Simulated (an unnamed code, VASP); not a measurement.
**Two plane-wave programs on SiO2**

The input INCAR:

```
ALGO     = Normal         # electronic algorithm
EDIFF    = 1E-6           # SCF threshold, eV
ENCUT    = 520            # plane-wave cutoff, eV
GGA      = CA             # functional
ISIF     = 2              # what is computed and relaxed
ISMEAR   = 0              # smearing method
LASPH    = T              # aspherical terms in the spheres
LCHARG   = F              # write CHGCAR
LREAL    = F              # projectors in reciprocal space
LWAVE    = F              # write WAVECAR
NBANDS   = 25             # bands
NELM     = 60             # most SCF steps
PREC     = Accurate       # precision mode
SIGMA    = 0.05           # smearing width, eV
```

KPOINTS

```
k-points
0
Gamma
  6 6 10
```

POSCAR

```
SiO2
1.0
    4.3188001594      0.0000000000      0.0000000000
    0.0000000000      4.3188001594      0.0000000000
    0.0000000000      0.0000000000      2.3058074051
Si O
2 4
Direct
    0.5000000000      0.5000000000      0.5000000000
    0.0000000000      0.0000000000      0.0000000000
    0.6944252994      0.6944252994      0.0000000000
    0.1944252994      0.8055747006      0.5000000000
    0.3055747006      0.3055747006      0.0000000000
    0.8055747006      0.1944252994      0.5000000000
```

Input for the unnamed code:

```yaml
crystal:
  lattice:
    - [4.3188001594, 0.0, 0.0]
    - [0.0, 4.3188001594, 0.0]
    - [0.0, 0.0, 2.3058074051]
  atoms:
    - { symbol: Si, position: [0.5, 0.5, 0.5] }
    - { symbol: Si, position: [0.0, 0.0, 0.0] }
    - { symbol: O, position: [0.6944252994, 0.6944252994, 0.0] }
    - { symbol: O, position: [0.1944252994, 0.8055747006, 0.5] }
    - { symbol: O, position: [0.3055747006, 0.3055747006, 0.0] }
    - { symbol: O, position: [0.8055747006, 0.1944252994, 0.5] }
basis:
  ecutwfc: 520.0
kpoints:
  mp_grid: { grid: [6, 6, 10] }
hamiltonian:
  xc: lda
  pseudopotentials: { kind: paw, paw: { folder: soft_1 } }
scf:
  occupations: { method: gaussian, width: 0.05 }
output:
  forces: true
  stress: true
  eigenvalues: true
  write_density: true
  write_potential: true
  elf: true
  volumetric_format: npy
```

Alike in both runs: task single point; functional LDA; k mesh 6 × 6 × 10; occupations gaussian, width 0.05 eV; no spin polarisation.

|  | VASP | unnamed code |
| --- | --- | --- |
| version | VASP 6.6.1 | unnamed code |
| potentials or method | VASP PAW LDA potentials, release 64 (Si, O), cutoff 520 eV | scalar-relativistic, plane waves, PAW |
| valence electrons in the cell | 32 | 32 |

|  | VASP | unnamed code | unnamed code less VASP |
| --- | --- | --- | --- |
| gap on the k mesh at the Fermi level (eV) | 6.71 | 6.74 | +0.033 |
| least direct gap on the mesh (eV) | 6.71 | 6.74 | +0.033 |
| rms of the force components (eV/Å) | 0.051 | 0.112 | +0.0604 |

LDA's correlation is that of Perdew and Zunger in VASP and of Perdew and Wang (1992) in the unnamed code. Atom by atom the forces differ by 0.060 eV/Å (rms over components).

Time and hardware:

- unnamed code: 6.8 s of wall time on 2 threads of an Arm Neoverse N1, started by `dft run input.yaml --threads 2 --pin off --max-ram 4096MiB --backend cpu --events-out ev --progress --plain --runs-dir out`.

Each time is that of a single run on a shared host, so it is rough. A time includes anything else that the run computed. The unnamed code was a development build. These times show the scale of the cost.
